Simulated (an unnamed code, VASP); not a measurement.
**One calculation of MoS2, two programs**

```
Mo S
1.0
     3.14156    0.00000    0.00000
    -1.57078    2.72067    0.00000
     0.00000    0.00000   37.98441
Mo S
4 8
Direct
  0.66667 0.33333 0.25166
  0.33333 0.66667 0.41718
  0.66667 0.33333 0.58282
  0.33333 0.66667 0.74834
  0.33333 0.66667 0.21065
  0.33333 0.66667 0.29270
  0.33333 0.66667 0.54178
  0.66667 0.33333 0.37613
  0.33333 0.66667 0.62387
  0.66667 0.33333 0.45822
  0.66667 0.33333 0.70730
  0.66667 0.33333 0.78935
```

Alike in both runs: functional PBEsol; k mesh 8 × 8 × 1; occupations gaussian, width 0.05 eV; collinear spin.

The unnamed code relaxed the structure, and its values are those at the end. VASP's run is a single point on that final structure, the one shown.

|  | VASP | unnamed code |
| --- | --- | --- |
| version | VASP 6.6.1 | unnamed code |
| potentials or method | VASP PAW PBE potentials, release 64 (Mo_sv, S) | plane-wave PAW, scalar-relativistic |
| plane-wave cutoff (eV) | 520 | 420 |
| valence electrons in the cell | 104 | 104 |

The unnamed code gave:

| Quantity | Value |
| --- | --- |
| gap on the k mesh at the Fermi level (eV) | 1.21 |
| net moment per atom (μB) | 0.00 |

Task: Which values does VASP return?

Result: gap on the k mesh at the Fermi level (eV): 1.22; net moment per atom (μB): 0.00.

VASP's potentials were made for PBE, not for PBEsol, and the unnamed code warns of the same on its side. The unnamed code's warnings: moment headroom below auto, seeded moment not kept.

Cost of the runs:

|  | unnamed code | VASP |
| --- | --- | --- |
| wall time | 46 s | not given |
| run on | 4 threads | 1 core |
| processor | Intel Xeon at 2.3 GHz | virtual AMD Turin |
| launch command | `dft run input.yaml --threads 4 --pin off --max-ram 6144MiB --backend cpu --events-out ev --progress --plain --runs-dir out` | `mpirun -np 1 vasp_std > vasp.out` |

Each run was timed once on a shared host, so it is rough. The unnamed code's time covers its whole relaxation, of 2 steps. The unnamed code was a development build. These times show the scale of the cost.
